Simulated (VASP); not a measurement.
Wanted: the native input for a VASP 6.6.1 run.

- Task: single point
- Functional: PBE
- Potentials or basis: VASP PAW PBE potentials, release 64 (Ta_pv)
- Cutoff: 400 eV
- k mesh: 12 × 12 × 1
- Occupations: methfessel-paxton, width 0.1 eV
- Spin: no spin polarisation
- Dipole correction: yes
- Further INCAR settings: ALGO = Normal; EDIFF = 1e-06; NBANDS = 30; NELMDL = -8

The structure of Ta lies in POSCAR:

```
Ta
1.0
    2.8740883613      0.0000000043      0.0000000000
   -0.9580294159      2.7097165067      0.0000000000
    0.0000000000      0.0000000000     28.3235772013
Ta
4
Direct
    0.0000000000      0.0000000000      0.2118376488
    0.5010736317      0.4989263683      0.2908905796
    0.0025186469     -0.0025186469      0.3733299354
    0.5033616315      0.4966383685      0.4557695434
```

These files were run (other wordings do the same):

INCAR

```
PREC = Accurate ; ENCUT = 400
EDIFF = 1E-6 ; ISMEAR = 1
SIGMA = 0.1 ; LREAL = F
LASPH = T ; NELM = 120
ALGO = Normal ; ISIF = 2
LWAVE = F ; LCHARG = F
LDIPOL = T ; IDIPOL = 3
DIPOL = 0.5 0.5 0.333 ; GGA = PE
NBANDS = 30 ; GGA_COMPAT = F
NELMDL = -8
```

KPOINTS

```
Automatic mesh
0
Gamma
  12 12 1
```

Potentials or basis: VASP PAW PBE potentials, release 64 (Ta_pv).

Run with:

```bash
$ cat potpaw_PBE.64/Ta_pv/POTCAR > POTCAR
$ mpirun -np 1 vasp_std > vasp.out
```

Results of the run:

```json
{
  "Largest force": "0.506 eV/Å",
  "Band gap on the k mesh": "zero (bands 22 and 23 overlap by 1.97 eV)"
}
```

Caveat: spin-orbit coupling is left out, which moves the levels of the heavy elements.

It took 6.4 min on 1 thread of Intel Xeon 8481C, on a shared host, peak memory 0.34 GiB.
